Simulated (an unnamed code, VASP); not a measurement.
# Two plane-wave programs on InAs

Contents of POSCAR:

```
InAs
1.0
   -1.2083919588      2.4167839177      2.4167839177
    2.4167839177     -1.2083919588      2.4167839177
    2.4167839177      2.4167839177     -1.2083919588
In As
1 1
Direct
    0.5000000000      0.5000000000      0.5000000000
    0.0000000000      0.0000000000      0.0000000000
```

File INCAR.step1:

```
SYSTEM = InAs
  PREC = Accurate
  ENCUT = 520
  ISMEAR = 0
  SIGMA = 0.15
  LREAL = .FALSE.
  LASPH = .TRUE.
  NELM = 100
  NBANDS = 16
  GGA = PE
  ALGO = Normal
  EDIFF = 1E-4
  LWAVE = .TRUE.
  LCHARG = .FALSE.
```

Contents of INCAR.step2:

```
SYSTEM = InAs
  PREC = Accurate
  ENCUT = 520
  EDIFF = 1E-6
  ISMEAR = 0
  SIGMA = 0.15
  LREAL = .FALSE.
  LASPH = .TRUE.
  NELM = 100
  ALGO = Normal
  ISIF = 2
  LWAVE = .FALSE.
  LCHARG = .TRUE.
  METAGGA = R2SCAN
  LMIXTAU = .TRUE.
  LELF = .TRUE.
  LVHAR = .TRUE.
  NBANDS = 16
  ISTART = 1
```

Contents of KPOINTS:

```
regular mesh
0
G
  16 16 16
  0 0 0
```

Input for the unnamed code:

```yaml
crystal:
  lattice:
    - [-1.2083919588, 2.4167839177, 2.4167839177]
    - [2.4167839177, -1.2083919588, 2.4167839177]
    - [2.4167839177, 2.4167839177, -1.2083919588]
  atoms:
    - { symbol: In, position: [0.5, 0.5, 0.5] }
    - { symbol: As, position: [0.0, 0.0, 0.0] }
basis:
  ecutwfc: 500
kpoints:
  mp_grid: { grid: [16, 16, 16] }
hamiltonian:
  xc: r2scan
scf:
  occupations: { method: gaussian, width: 0.15 }
output:
  forces: true
  stress: true
  eigenvalues: true
```

Alike in both runs: task single point; functional r2SCAN; k mesh 16 × 16 × 16; occupations gaussian, width 0.15 eV; no spin polarisation.

|  | VASP | unnamed code |
| --- | --- | --- |
| version | VASP 6.6.1 | unnamed code |
| potentials or method | VASP PAW PBE potentials, release 64 (In_d, As) | scalar-relativistic, plane waves, PAW |
| plane-wave cutoff (eV) | 520 | 500 |
| valence electrons in the cell | 18 | 28 |

The unnamed code gave:

```
gap on the k mesh at the Fermi level (eV) : none
pressure (GPa)                            : -3.6
```

Question: What did VASP give for the same quantities?

Answer: gap on the k mesh at the Fermi level (eV): none; pressure (GPa): -3.5.

VASP's potentials were made for PBE, not for r2SCAN. A gap of «none» marks a metal or a gap that the smearing closes. With one functional, cell and mesh, what is left measures potentials, basis and numerics. VASP's potentials hold 18 valence electrons a cell and the unnamed code's 28, so a difference there can come from the potentials and not from the codes.
